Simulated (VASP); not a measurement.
# Sb in VASP: single point with PBE+D4

Aim: the single point of Sb with PBE+D4.

Everything below comes from runs of VASP 6.6.1. Logs are shortened: lines on timing, memory, paths and dates and some standing lists are left out, and cuts for length are marked.

**1. The cell of the first run**

The cell holds a slab with vacuum, 2 atoms: a = 4.037 Å, b = 4.037 Å, c = 20.530 Å, α = 90.00°, β = 90.00°, γ = 120.00°.

**2. Single point, PBE+D4**

Input file INCAR:

```
SYSTEM = Sb
PREC = Accurate
ENCUT = 400
EDIFF = 1E-6
ISMEAR = 0
SIGMA = 0.04
LREAL = .FALSE.
LASPH = .TRUE.
NELM = 120
ALGO = Normal
ISIF = 2
LWAVE = .FALSE.
LCHARG = .TRUE.
LDIPOL = .TRUE.
IDIPOL = 3
DIPOL = 0.5 0.5 0.590
GGA = PE
IVDW = 13
LELF = .TRUE.
LVHAR = .TRUE.
LVACPOTAV = .TRUE.
NBANDS = 12
GGA_COMPAT = .FALSE.
NELMDL = -8
```

Input file KPOINTS:

```
regular mesh
0
G
  12 12 1
  0 0 0
```

Input file POSCAR:

```
Sb
1.0
    4.0370757591      0.0000000000      0.0000000000
   -2.0185378796      3.4962101644      0.0000000000
    0.0000000000      0.0000000000     20.5300000000
Sb
2
Direct
    0.3333333333      0.6666666667      0.5497419647
    0.6666666667      0.3333333333      0.6311420758
```

Potentials or basis: VASP PAW PBE potentials, release 64 (Sb).

Started as:

```sh
$ cat potpaw_PBE.64/Sb/POTCAR > POTCAR
$ mpirun -np 1 vasp_std > vasp.out
```

OUTCAR:

```text
SYSTEM = Sb
   PREC = Accurate
   ENCUT = 400
   EDIFF = 1E-6
   ISMEAR = 0
   LREAL = .FALSE.
   LASPH = .TRUE.
   NELM = 120
   ISIF = 2
   GGA = PE
   IVDW = 13
   NELMDL = -8

 ion  position               nearest neighbor table
   1  0.333  0.667  0.550-   2 2.87   2 2.87   2 2.87
   2  0.667  0.333  0.631-   1 2.87   1 2.87   1 2.87

  LATTYP: Found a hexagonal cell.
 ALAT       =     4.0370757591
 C/A-ratio  =     5.0853640667

  Lattice vectors:

 A1 = (   4.0370757591,   0.0000000000,   0.0000000000)
 A2 = (  -2.0185378796,   3.4962101644,   0.0000000000)
 A3 = (   0.0000000000,   0.0000000000,  20.5300000000)

Analysis of symmetry for initial positions (statically):
=====================================================================
 Subroutine PRICEL returns:
 Original cell was already a primitive cell.

 Routine SETGRP: Setting up the symmetry group for a
 hexagonal supercell.

 Subroutine GETGRP returns: Found 12 space group operations
 (whereof  6 operations were pure point group operations)
 out of a pool of 24 trial point group operations.

The static configuration has the point symmetry C_3v.
 The point group associated with its full space group is D_3d.

Analysis of symmetry for dynamics (positions and initial velocities):
=====================================================================
 Subroutine PRICEL returns:
 Original cell was already a primitive cell.

 Routine SETGRP: Setting up the symmetry group for a
 hexagonal supercell.

 Subroutine GETGRP returns: Found 12 space group operations
 (whereof  6 operations were pure point group operations)
 out of a pool of 24 trial point group operations.

The dynamic configuration has the point symmetry C_3v.
 The point group associated with its full space group is D_3d.

 Subroutine INISYM returns: Found 12 space group operations
 (whereof  6 operations are pure point group operations),
 and found     1 'primitive' translations

----------------------------------------------------------------------------------------

                                     Primitive cell

  volume of cell :     289.7700

  direct lattice vectors                    reciprocal lattice vectors
     4.037075759  0.000000000  0.000000000     0.247704046  0.143011998  0.000000000
    -2.018537880  3.496210164  0.000000000     0.000000000  0.286023995  0.000000000
     0.000000000  0.000000000 20.530000000     0.000000000  0.000000000  0.048709206

  length of vectors
     4.037075759  4.037075759 20.530000000     0.286023995  0.286023995  0.048709206

  position of ions in fractional coordinates (direct lattice)
     0.333333333  0.666666667  0.549741965
     0.666666667  0.333333333  0.631142076

  ion indices of the primitive-cell ions
   primitive index   ion index
                 1           1
                 2           2

----------------------------------------------------------------------------------------

 KPOINTS: regular mesh

Automatic generation of k-mesh.
 Grid dimensions read from file:
 generate k-points for:   12   12    1

 Generating k-lattice:

  Cartesian coordinates                     Fractional coordinates (reciprocal lattice)
     0.020642004  0.011917666  0.000000000     0.083333333  0.000000000  0.000000000
     0.000000000  0.023835333  0.000000000     0.000000000  0.083333333  0.000000000
     0.000000000  0.000000000  0.048709206     0.000000000  0.000000000  1.000000000

  Length of vectors
     0.023835333  0.023835333  0.048709206

  Shift w.r.t. Gamma in fractional coordinates (k-lattice)
     0.000000000  0.000000000  0.000000000

 Subroutine IBZKPT returns following result:
 ===========================================

 Found     19 irreducible k-points:

 Following reciprocal coordinates:
            Coordinates               Weight
  0.000000  0.000000  0.000000      1.000000
  0.083333  0.000000  0.000000      6.000000
  0.166667  0.000000  0.000000      6.000000
  0.250000  0.000000  0.000000      6.000000
  0.333333  0.000000  0.000000      6.000000
  0.416667  0.000000  0.000000      6.000000
[... 11 lines left out ...]
  0.333333  0.250000  0.000000     12.000000
  0.333333  0.333333  0.000000      2.000000
   k-points           NKPTS =     19   k-points in BZ     NKDIM =     19   number of bands    NBANDS=     12
   number of dos      NEDOS =    301   number of ions     NIONS =      2
   total plane-waves  NPLWV = 109760
   dimension x,y,z NGX =    28 NGY =   28 NGZ =  140
   dimension x,y,z NGXF=    56 NGYF=   56 NGZF=  280
   ions per type =               2
   NGX,Y,Z   is equivalent  to a cutoff of  11.53, 11.53, 11.34 a.u.
   NGXF,Y,Z  is equivalent  to a cutoff of  23.06, 23.06, 22.67 a.u.
 SYSTEM =  Sb
   PREC   = accura    normal or accurate (medium, high low for compatibility)
   ISTART =      0    job   : 0-new  1-cont  2-samecut
   ICHARG =      2    charge: 1-file 2-atom 10-const
   ISPIN  =      1    spin polarized calculation?
   LNONCOLLINEAR =      F non collinear calculations
   LSORBIT =      F    spin-orbit coupling
   LASPH  =      T    aspherical Exc in radial PAW
   ENCUT  =  400.0 eV  29.40 Ry    5.42 a.u.   6.58  6.58 33.48*2*pi/ulx,y,z
   NELM   =    120;   NELMIN=  2; NELMDL= -8     # of ELM steps
   EDIFF  = 0.1E-05   stopping-criterion for ELM
   LREAL  =      F    real-space projection
   EDIFFG = 0.1E-04   stopping-criterion for IOM
   NSW    =      0    number of steps for IOM
   IBRION =     -1    ionic relax: 0-MD 1-quasi-New 2-CG
   NFREE  =      0    steps in history (QN), initial steepest desc. (CG)
   ISIF   =      2    stress and relaxation
   ISYM   =      2    0-nonsym 1-usesym 2-fastsym
   POTIM  = 0.5000    time-step for ionic-motion
   TEBEG  =    0.0;   TEEND  =   0.0 temperature during run
   PSTRESS=    0.0 pullay stress
   NELECT =      10.0000    total number of electrons
   NUPDOWN=      -1.0000    fix difference up-down
   EMIN   =  10.00;   EMAX   =-10.00  energy-range for DOS
   EFERMI =   0.00;   METHOD = LEGACY
   ISMEAR =     0;   SIGMA  =   0.04  broadening in eV -4-tet -1-fermi 0-gaus
   EFERMI_NEDOS =   21; number of points for ismear=-14 and -15
   IALGO  =     38    algorithm
   IMIX   =      4    mixing-type and parameters
     AMIX     =   0.40;   BMIX     =  1.00
     AMIX_MAG =   1.60;   BMIX_MAG =  1.00
  volume/ion in A,a.u.               =     144.88       977.73
  Fermi-wavevector in a.u.,A,eV,Ry     =   0.532996  1.007216  3.865203  0.284084
  Thomas-Fermi vector in A             =   1.556739
   LORBIT       =      0    0 simple, 1 ext, 2 COOP (PROOUT), +10 PAW based schemes
   GGA     = PE    functional components
   LHFCALC =     F    Hartree Fock is set to
   AEXX    =    0.0000 exact exchange contribution
   IVDW    =    13    specifies the selected vdW correction
   LEPSILON=     F    determine dielectric tensor
   LRPA    =     F    only Hartree local field effects (RPA)
 non-spin polarized calculation
 Gauss-broadening in eV      SIGMA  =   0.04
  energy-cutoff  :      400.00
  volume of cell :      289.77
 maximum number of plane-waves:      5329
 NGX is ok and might be reduce to    28

 number of electron      10.0000000 magnetization

 dipolmoment           0.000000      0.000000      0.000008 electrons x Angstroem

 number of electron       9.9999999 magnetization

 dipolmoment           0.000000      0.000000     -0.000000 electrons x Angstroem

 Free energy of the ion-electron system (eV)
  ---------------------------------------------------
  ext. energy  EPLUGINS =         0.00000000
  ---------------------------------------------------
  free energy    TOTEN  =        -8.09216111 eV

  energy without entropy =       -8.09216111  energy(sigma->0) =       -8.09216111

 E-fermi :  -2.0156     XC(G=0):  -2.6673

 val. band max:       -2.2297357537   @ k =   0.0000   0.0000   0.0000
 cond. band min:      -1.1634376398   @ k =   0.3333   0.0000   0.0000
 fundamental gap:      1.0662981139
 Fermi energy:        -2.0155551682

 k-point     1 :       0.0000    0.0000    0.0000
  band No.  band energies     occupation
      1     -13.8786      2.00000
      2      -8.8349      2.00000
      3      -3.1970      2.00000
      4      -2.2297      2.00000
      5      -2.2297      2.00000
      6      -0.5594      0.00000
      7       0.5358      0.00000
      8       0.5358      0.00000
      9       1.8337      0.00000
     10       2.0651      0.00000
     11       2.8525      0.00000
     12       3.3701      0.00000

 k-point     2 :       0.0833    0.0000    0.0000
  band No.  band energies     occupation
      1     -13.8007      2.00000
      2      -8.8203      2.00000
      3      -3.1563      2.00000
      4      -3.0033      2.00000
      5      -2.4151      2.00000
      6      -0.1034      0.00000
      7       0.4608      0.00000
      8       0.7053      0.00000
      9       1.9523      0.00000
     10       2.1527      0.00000
     11       2.9342      0.00000
     12       3.4598      0.00000

 k-point     3 :       0.1667    0.0000    0.0000
  band No.  band energies     occupation
      1     -13.5693      2.00000
      2      -8.8101      2.00000
      3      -4.1657      2.00000
      4      -3.0646      2.00000
      5      -2.8223      2.00000
      6      -0.5371      0.00000
      7       1.0185      0.00000
      8       1.0636      0.00000
      9       2.2110      0.00000
     10       2.4257      0.00000
     11       3.1553      0.00000
     12       3.6883      0.00000
[... 211 lines left out ...]
 k-point    18 :       0.3333    0.2500    0.0000
  band No.  band energies     occupation
      1     -11.4279      2.00000
      2     -10.4174      2.00000
      3      -5.8549      2.00000
      4      -4.6558      2.00000
      5      -3.9341      2.00000
      6      -0.8439      0.00000
      7       0.7497      0.00000
      8       1.3190      0.00000
      9       3.9700      0.00000
     10       4.4236      0.00000
     11       4.7122      0.00000
     12       5.2242      0.00000

 k-point    19 :       0.3333    0.3333    0.0000
  band No.  band energies     occupation
      1     -10.9078      2.00000
      2     -10.9078      2.00000
      3      -6.0367      2.00000
      4      -4.2857      2.00000
      5      -4.2857      2.00000
      6      -1.0614      0.00000
      7       1.1503      0.00000
      8       1.1503      0.00000
      9       4.1756      0.00000
     10       5.0924      0.00000
     11       5.0924      0.00000
     12       5.5617      0.00000

------------------------ aborting loop because EDIFF is reached ----------------------------------------

  DFT-D4 for vdW energy calculation

  Edisp (eV):   -0.56025

  FORCE on cell =-STRESS in cart. coord.  units (eV):
  Direction    XX          YY          ZZ          XY          YZ          ZX
  --------------------------------------------------------------------------------------
  -------------------------------------------------------------------------------------
  Total       0.15347     0.15347    -0.02676    -0.00000     0.00000     0.00000
  in kB       0.84857     0.84857    -0.14794    -0.00000     0.00000     0.00000
  external pressure =        0.52 kB  Pullay stress =        0.00 kB

 VOLUME and BASIS-vectors are now :
 -----------------------------------------------------------------------------
  energy-cutoff  :      400.00
  volume of cell :      289.77
      direct lattice vectors                 reciprocal lattice vectors
     4.037075759  0.000000000  0.000000000     0.247704046  0.143011998  0.000000000
    -2.018537880  3.496210164  0.000000000     0.000000000  0.286023995  0.000000000
     0.000000000  0.000000000 20.530000000     0.000000000  0.000000000  0.048709206

 POSITION                                       TOTAL-FORCE (eV/Angst)
 -----------------------------------------------------------------------------------
     -0.00000      2.33081     11.28620         0.000000     -0.000000      0.017593
      2.01854      1.16540     12.95735         0.000000      0.000000     -0.017593
 -----------------------------------------------------------------------------------
    total drift:                               -0.000000      0.000000      0.000001

  FREE ENERGIE OF THE ION-ELECTRON SYSTEM (eV)
  ---------------------------------------------------
  free  energy   TOTEN  =        -8.6524062351 eV

  energy  without entropy=       -8.6524062351  energy(sigma->0) =       -8.65240624

 vacuum level on the upper side and lower side of the slab         2.370         2.370
```

It took 87 s on 1 thread of AMD EPYC (Zen 3), shared host; peak memory 0.28 GiB.

Results:

- Free energy: -8.6524 eV
- Largest force: 0.018 eV/Å
- Band gap on the k mesh: 1.07 eV (least direct gap 1.67 eV)
- Dispersion energy per atom: -0.280 eV

Forces on the atoms (eV/Å):
```
Sb   0.000  0.000  0.018
Sb   0.000  0.000 -0.018
```

Caveat: spin-orbit coupling is left out, which moves the levels of the heavy elements.
